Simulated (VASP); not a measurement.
# ScAlN2 (P-6m2) in VASP: a series of runs

ScAlN2 is run at these levels: PBE; tasks: single point.

Program: VASP 6.6.1. These are calculated values, not measurements. Logs are shortened: lines on timing, memory, paths and dates and some standing lists are left out, and cuts for length are marked.

**1. The cell of the first run**

It takes space group P-6m2 (No. 187, hexagonal). Conventional cell: a = 3.308 Å, b = 3.308 Å, c = 5.928 Å, α = 90.00°, β = 90.00°, γ = 120.00°. Within 3.0 Å of Sc (site symmetry -6m2) lie 6 N at 2.27 Å. Within 2.3 Å of Al (site symmetry -6m2) lie 2 N at 1.74 Å. N (site symmetry 3m) has 1 Al at 1.74 Å and 3 Sc at 2.27 Å within 2.3 Å.

The cell was generated, and may not be a known phase.

**2. Single point, PBE**

The input, INCAR:

```
SYSTEM = ScAlN2
PREC     = Accurate       ! precision mode
ENCUT    = 600            ! plane-wave cutoff, eV
EDIFF    = 1E-6           ! SCF threshold, eV
ISMEAR   = 0              ! smearing method
SIGMA    = 0.1            ! smearing width, eV
LREAL    = .False.        ! projectors in reciprocal space
LASPH    = .True.         ! aspherical terms in the spheres
NELM     = 120            ! most SCF steps
ALGO     = Normal         ! electronic algorithm
ISIF     = 2              ! what is computed and relaxed
LWAVE    = .False.        ! write WAVECAR
LCHARG   = .True.         ! write CHGCAR
GGA      = PE             ! functional
LELF     = .True.         ! ELF
LVHAR    = .True.       
NBANDS   = 20             ! bands
GGA_COMPAT= .False.
```

The input, KPOINTS:

```
regular mesh
0
Gamma
  6 6 4
  0 0 0
```

The input, POSCAR:

```
ScAlN2
1.0
    3.3079522135      0.0000000023      0.0000000000
   -1.6539761087      2.8647706503      0.0000000000
    0.0000000000      0.0000000000      5.9277088235
Sc Al N
1 1 2
Direct
    0.3333333333      0.6666666667      0.0000000000
    0.6666666667      0.3333333333      0.5000000000
    0.6666666667      0.3333333333      0.2057959941
    0.6666666667      0.3333333333      0.7942040059
```

Potentials or basis: VASP PAW PBE potentials, release 64 (Sc_sv, Al, N).

Started as:

```console
> cat potpaw_PBE.64/Sc_sv/POTCAR potpaw_PBE.64/Al/POTCAR potpaw_PBE.64/N/POTCAR > POTCAR
> mpirun -np 1 vasp_std > vasp.out
```

OUTCAR:

```text
SYSTEM = ScAlN2
   PREC = Accurate
   ENCUT = 600
   EDIFF = 1E-6
   ISMEAR = 0
   LREAL = .False.
   LASPH = .True.
   NELM = 120
   ISIF = 2
   GGA = PE

 ion  position               nearest neighbor table
   1  0.333  0.667  0.000-   3 2.27   4 2.27   3 2.27   4 2.27   3 2.27   4 2.27
   2  0.667  0.333  0.500-   3 1.74   4 1.74
   3  0.667  0.333  0.206-   2 1.74   1 2.27   1 2.27   1 2.27
   4  0.667  0.333  0.794-   2 1.74   1 2.27   1 2.27   1 2.27

  LATTYP: Found a hexagonal cell.
 ALAT       =     3.3079522135
 C/A-ratio  =     1.7919572113

  Lattice vectors:

 A1 = (   3.3079522135,   0.0000000023,   0.0000000000)
 A2 = (  -1.6539761087,   2.8647706503,   0.0000000000)
 A3 = (   0.0000000000,   0.0000000000,   5.9277088235)

Analysis of symmetry for initial positions (statically):
=====================================================================
 Subroutine PRICEL returns:
 Original cell was already a primitive cell.

 Routine SETGRP: Setting up the symmetry group for a
 hexagonal supercell.

 Subroutine GETGRP returns: Found 12 space group operations
 (whereof 12 operations were pure point group operations)
 out of a pool of 24 trial point group operations.

The static configuration has the point symmetry D_3h.

Analysis of symmetry for dynamics (positions and initial velocities):
=====================================================================
 Subroutine PRICEL returns:
 Original cell was already a primitive cell.

 Routine SETGRP: Setting up the symmetry group for a
 hexagonal supercell.

 Subroutine GETGRP returns: Found 12 space group operations
 (whereof 12 operations were pure point group operations)
 out of a pool of 24 trial point group operations.

The dynamic configuration has the point symmetry D_3h.

 Subroutine INISYM returns: Found 12 space group operations
 (whereof 12 operations are pure point group operations),
 and found     1 'primitive' translations

----------------------------------------------------------------------------------------

                                     Primitive cell

  volume of cell :      56.1741

  direct lattice vectors                    reciprocal lattice vectors
     3.307952214  0.000000002  0.000000000     0.302301828  0.174534042  0.000000000
    -1.653976109  2.864770650  0.000000000    -0.000000000  0.349068083  0.000000000
     0.000000000  0.000000000  5.927708823     0.000000000  0.000000000  0.168699244

  length of vectors
     3.307952214  3.307952214  5.927708823     0.349068083  0.349068083  0.168699244

  position of ions in fractional coordinates (direct lattice)
     0.333333333  0.666666667  0.000000000
     0.666666667  0.333333333  0.500000000
     0.666666667  0.333333333  0.205795994
     0.666666667  0.333333333  0.794204006

  ion indices of the primitive-cell ions
   primitive index   ion index
                 1           1
                 2           2
                 3           3
                 4           4

----------------------------------------------------------------------------------------

 KPOINTS: regular mesh

Automatic generation of k-mesh.
 Grid dimensions read from file:
 generate k-points for:    6    6    4

 Generating k-lattice:

  Cartesian coordinates                     Fractional coordinates (reciprocal lattice)
     0.050383638  0.029089007  0.000000000     0.166666667 -0.000000000  0.000000000
    -0.000000000  0.058178014  0.000000000     0.000000000  0.166666667  0.000000000
     0.000000000  0.000000000  0.042174811     0.000000000  0.000000000  0.250000000

  Length of vectors
     0.058178014  0.058178014  0.042174811

  Shift w.r.t. Gamma in fractional coordinates (k-lattice)
     0.000000000  0.000000000  0.000000000

 Subroutine IBZKPT returns following result:
 ===========================================

 Found     21 irreducible k-points:

 Following reciprocal coordinates:
            Coordinates               Weight
  0.000000  0.000000  0.000000      1.000000
  0.166667 -0.000000  0.000000      6.000000
  0.333333 -0.000000  0.000000      6.000000
  0.500000  0.000000  0.000000      3.000000
  0.166667  0.166667  0.000000      6.000000
  0.333333  0.166667  0.000000     12.000000
[... 13 lines left out ...]
  0.333333  0.166667  0.500000     12.000000
  0.333333  0.333333  0.500000      2.000000
   k-points           NKPTS =     21   k-points in BZ     NKDIM =     21   number of bands    NBANDS=     20
   number of dos      NEDOS =    301   number of ions     NIONS =      4
   total plane-waves  NPLWV =  37632
   dimension x,y,z NGX =    28 NGY =   28 NGZ =   48
   dimension x,y,z NGXF=    56 NGYF=   56 NGZF=   96
   ions per type =               1   1   2
   NGX,Y,Z   is equivalent  to a cutoff of  14.07, 14.07, 13.46 a.u.
   NGXF,Y,Z  is equivalent  to a cutoff of  28.14, 28.14, 26.92 a.u.
 SYSTEM =  ScAlN2
   PREC   = accura    normal or accurate (medium, high low for compatibility)
   ISTART =      0    job   : 0-new  1-cont  2-samecut
   ICHARG =      2    charge: 1-file 2-atom 10-const
   ISPIN  =      1    spin polarized calculation?
   LNONCOLLINEAR =      F non collinear calculations
   LSORBIT =      F    spin-orbit coupling
   LASPH  =      T    aspherical Exc in radial PAW
   ENCUT  =  600.0 eV  44.10 Ry    6.64 a.u.   6.61  6.61 11.84*2*pi/ulx,y,z
   NELM   =    120;   NELMIN=  2; NELMDL= -5     # of ELM steps
   EDIFF  = 0.1E-05   stopping-criterion for ELM
   LREAL  =      F    real-space projection
   EDIFFG = 0.1E-04   stopping-criterion for IOM
   NSW    =      0    number of steps for IOM
   IBRION =     -1    ionic relax: 0-MD 1-quasi-New 2-CG
   NFREE  =      0    steps in history (QN), initial steepest desc. (CG)
   ISIF   =      2    stress and relaxation
   ISYM   =      2    0-nonsym 1-usesym 2-fastsym
   POTIM  = 0.5000    time-step for ionic-motion
   TEBEG  =    0.0;   TEEND  =   0.0 temperature during run
   PSTRESS=    0.0 pullay stress
   NELECT =      24.0000    total number of electrons
   NUPDOWN=      -1.0000    fix difference up-down
   EMIN   =  10.00;   EMAX   =-10.00  energy-range for DOS
   EFERMI =   0.00;   METHOD = LEGACY
   ISMEAR =     0;   SIGMA  =   0.10  broadening in eV -4-tet -1-fermi 0-gaus
   EFERMI_NEDOS =   21; number of points for ismear=-14 and -15
   IALGO  =     38    algorithm
   IMIX   =      4    mixing-type and parameters
     AMIX     =   0.40;   BMIX     =  1.00
     AMIX_MAG =   1.60;   BMIX_MAG =  1.00
  volume/ion in A,a.u.               =      14.04        94.77
  Fermi-wavevector in a.u.,A,eV,Ry     =   1.233010  2.330051 20.685123  1.520314
  Thomas-Fermi vector in A             =   2.367757
   LORBIT       =      0    0 simple, 1 ext, 2 COOP (PROOUT), +10 PAW based schemes
   GGA     = PE    functional components
   LHFCALC =     F    Hartree Fock is set to
   AEXX    =    0.0000 exact exchange contribution
   IVDW    =     0    specifies the selected vdW correction
   LEPSILON=     F    determine dielectric tensor
   LRPA    =     F    only Hartree local field effects (RPA)
 non-spin polarized calculation
 Gauss-broadening in eV      SIGMA  =   0.10
  energy-cutoff  :      600.00
  volume of cell :       56.17
 maximum number of plane-waves:      1907
 NGX is ok and might be reduce to    28

 number of electron      23.9999999 magnetization

 Free energy of the ion-electron system (eV)
  ---------------------------------------------------
  ext. energy  EPLUGINS =         0.00000000
  ---------------------------------------------------
  free energy    TOTEN  =       -29.33234284 eV

  energy without entropy =      -29.33084703  energy(sigma->0) =      -29.33159494

 E-fermi :   3.8104     XC(G=0): -10.1882

 val. band max:        3.8098106775   @ k =   0.0000   0.0000   0.0000
 cond. band min:       4.3145688891   @ k =   0.1667  -0.0000   0.0000
 fundamental gap:      0.5047582116
 Fermi energy:         3.8103834164

 k-point     1 :       0.0000    0.0000    0.0000
  band No.  band energies     occupation
      1     -44.2662      2.00000
      2     -22.8863      2.00000
      3     -22.7678      2.00000
      4     -22.7678      2.00000
      5      -9.9574      2.00000
      6      -8.4071      2.00000
[... 12 lines left out ...]
     19      10.9278      0.00000
     20      11.6026      0.00000

 k-point     2 :       0.1667   -0.0000    0.0000
  band No.  band energies     occupation
      1     -44.2567      2.00000
      2     -22.8668      2.00000
      3     -22.8561      2.00000
      4     -22.7859      2.00000
      5      -9.7318      2.00000
      6      -8.3568      2.00000
[... 12 lines left out ...]
     19      11.8383      0.00000
     20      12.2784      0.00000

 k-point     3 :       0.3333   -0.0000    0.0000
  band No.  band energies     occupation
      1     -44.2375      2.00000
      2     -23.0277      2.00000
      3     -22.8276      2.00000
      4     -22.8219      2.00000
      5      -9.2543      2.00000
      6      -8.2496      2.00000
[... 12 lines left out ...]
     19       9.9707      0.00000
     20      12.4905      0.00000

 k-point     4 :       0.5000    0.0000    0.0000
  band No.  band energies     occupation
      1     -44.2279      2.00000
      2     -23.1112      2.00000
      3     -22.8397      2.00000
      4     -22.8078      2.00000
      5      -8.9987      2.00000
      6      -8.1924      2.00000
[... 360 lines left out ...]
 k-point    20 :       0.3333    0.1667    0.5000
  band No.  band energies     occupation
      1     -44.2279      2.00000
      2     -23.0695      2.00000
      3     -22.8831      2.00000
      4     -22.8081      2.00000
      5      -8.6940      2.00000
      6      -8.5808      2.00000
[... 12 lines left out ...]
     19      10.4346      0.00000
     20      11.6441      0.00000

 k-point    21 :       0.3333    0.3333    0.5000
  band No.  band energies     occupation
      1     -44.2231      2.00000
      2     -23.0397      2.00000
      3     -22.9652      2.00000
      4     -22.7982      2.00000
      5      -8.5862      2.00000
      6      -8.5193      2.00000
[... 12 lines left out ...]
     19      11.0966      0.00000
     20      11.1317      0.00000

------------------------ aborting loop because EDIFF is reached ----------------------------------------

  FORCE on cell =-STRESS in cart. coord.  units (eV):
  Direction    XX          YY          ZZ          XY          YZ          ZX
  --------------------------------------------------------------------------------------
  -------------------------------------------------------------------------------------
  Total        0.0967030      0.0967030      0.1602752      0.0000000     -0.0000000      0.0000000
  in kB        2.7581277      2.7581277      4.5713138      0.0000000     -0.0000000      0.0000000
  external PRESSURE =       3.3625231 kB  Pullay stress =       0.0000000 kB

 VOLUME and BASIS-vectors are now :
 -----------------------------------------------------------------------------
  energy-cutoff  :      600.00
  volume of cell :       56.17
      direct lattice vectors                 reciprocal lattice vectors
     3.307952214  0.000000002  0.000000000     0.302301828  0.174534042  0.000000000
    -1.653976109  2.864770650  0.000000000    -0.000000000  0.349068083  0.000000000
     0.000000000  0.000000000  5.927708823     0.000000000  0.000000000  0.168699244

 POSITION                                       TOTAL-FORCE (eV/Angst)
 -----------------------------------------------------------------------------------
     -0.00000      1.90985      0.00000        -0.000000      0.000000      0.000000
      1.65398      0.95492      2.96385         0.000000     -0.000000      0.000000
      1.65398      0.95492      1.21990         0.000000     -0.000000      0.020087
      1.65398      0.95492      4.70781         0.000000     -0.000000     -0.020087
 -----------------------------------------------------------------------------------
    total drift:                                0.000000     -0.000000     -0.000000

  FREE ENERGIE OF THE ION-ELECTRON SYSTEM (eV)
  ---------------------------------------------------
  free  energy   TOTEN  =       -29.3323428418 eV

  energy  without entropy=      -29.3308470290  energy(sigma->0) =      -29.33159494
```

It took 20 s on 1 thread of Intel Xeon (Emerald Rapids), shared host; peak memory 0.2 GiB.

What came out:

```
Free energy            : -29.3323 eV
Pressure               : 0.3 GPa
Largest force          : 0.020 eV/Å
Band gap on the k mesh : 0.10 eV
```

Forces in eV/Å, atoms in the order of the input:
```
Sc   0.000  0.000  0.000
Al   0.000  0.000  0.000
N    0.000  0.000  0.020
N    0.000  0.000 -0.020
```

Caveat: semilocal functionals underestimate gaps, and a narrow one can read as zero.

**3. Single point, PBE, collinear spin, ferromagnetic start**

This run uses another cell than the first one, of 16.53 Å³/atom.

The input, INCAR:

```
PREC = Accurate ; ENCUT = 600
EDIFF = 1E-6 ; ISMEAR = 0
SIGMA = 0.1 ; LREAL = F
LASPH = T ; NELM = 200
ALGO = Normal ; ISIF = 2
LWAVE = F ; LCHARG = T
ISPIN = 2 ; MAGMOM = 0 0 1 1
LORBIT = 11 ; LMAXMIX = 4
GGA = PE ; LELF = T
LVHAR = T ; NBANDS = 24
GGA_COMPAT = F
```

The input, KPOINTS:

```
regular mesh
0
Gamma
  6 6 4
```

The input, POSCAR:

```
ScAlN2
1.0
    4.1747736100      0.0000000000      0.0000000000
   -2.0873868100      3.6154600100      0.0000000000
    0.0000000000      0.0000000000      4.3793876800
Sc Al N
1 1 2
Direct
    0.3333333300      0.6666666700      0.0000000000
    0.6666666700      0.3333333300      0.5000000000
    0.6666666700      0.3333333300      0.1619336000
    0.6666666700      0.3333333300      0.8380664000
```

Potentials or basis: VASP PAW PBE potentials, release 64 (Sc_sv, Al, N).

Started as:

```console
> cat potpaw_PBE.64/Sc_sv/POTCAR potpaw_PBE.64/Al/POTCAR potpaw_PBE.64/N/POTCAR > POTCAR
> mpirun -np 1 vasp_std > vasp.out
```

It took 1.7 min on 1 thread of Intel Xeon 8481C, shared host; peak memory 0.27 GiB.

Results (log left out):

```yaml
Free_energy: -23.7841 eV
Pressure: 18.4 GPa
Largest_force: 14.788 eV/Å
Band_gap_on_the_k_mesh: zero (filled and empty bands overlap)
Net_moment: 0.00 μB per cell
Valence_electrons_inside_the_program's_atomic_spheres: Sc 9.20; Al 1.09; N 3.90
```

Forces in eV/Å, atoms in the order of the input:
```
Sc    0.000   0.000   0.000
Al    0.000   0.000   0.000
N     0.000   0.000 -14.788
N     0.000   0.000  14.788
```

Stress tensor (GPa, compression positive):
```
-13.88   0.00   0.00
  0.00 -13.88   0.00
  0.00   0.00  82.89
```

Levels at points of the mesh, in eV from the Fermi level:
Spin up:
```csv
k point,band 9,band 10,band 11,band 12,band 13,band 14,band 15,band 16
"(0.00, 0.00, 0.00)",-7.03,-2.27,-2.27,-2.11,0.71,1.76,1.76,1.89
"(0.50, 0.00, 0.00)",-6.85,-2.63,-2.57,-1.04,-0.05,1.25,1.53,1.88
"(0.00, 0.00, 0.50)",-6.84,-2.99,-2.99,-1.60,0.66,1.34,1.34,1.66
"(0.50, 0.00, 0.50)",-6.61,-4.24,-3.51,0.26,0.50,1.40,1.42,2.24
```
Spin down:
| k point | band 9 | band 10 | band 11 | band 12 | band 13 | band 14 | band 15 | band 16 |
| --- | --- | --- | --- | --- | --- | --- | --- | --- |
| (0.00, 0.00, 0.00) | -7.03 | -2.27 | -2.27 | -2.11 | 0.71 | 1.76 | 1.76 | 1.89 |
| (0.50, 0.00, 0.00) | -6.85 | -2.63 | -2.57 | -1.04 | -0.05 | 1.25 | 1.53 | 1.88 |
| (0.00, 0.00, 0.50) | -6.84 | -2.99 | -2.99 | -1.60 | 0.66 | 1.34 | 1.34 | 1.66 |
| (0.50, 0.00, 0.50) | -6.61 | -4.24 | -3.51 | 0.26 | 0.50 | 1.40 | 1.42 | 2.24 |

Caveat: the stress differs along the axes, from -14 to 83 GPa; forces of over 1 eV/Å act on the atoms, so gaps and moduli don't describe the material at rest.

The gap in the log of VASP goes by the Fermi energy; the results here count the filled bands.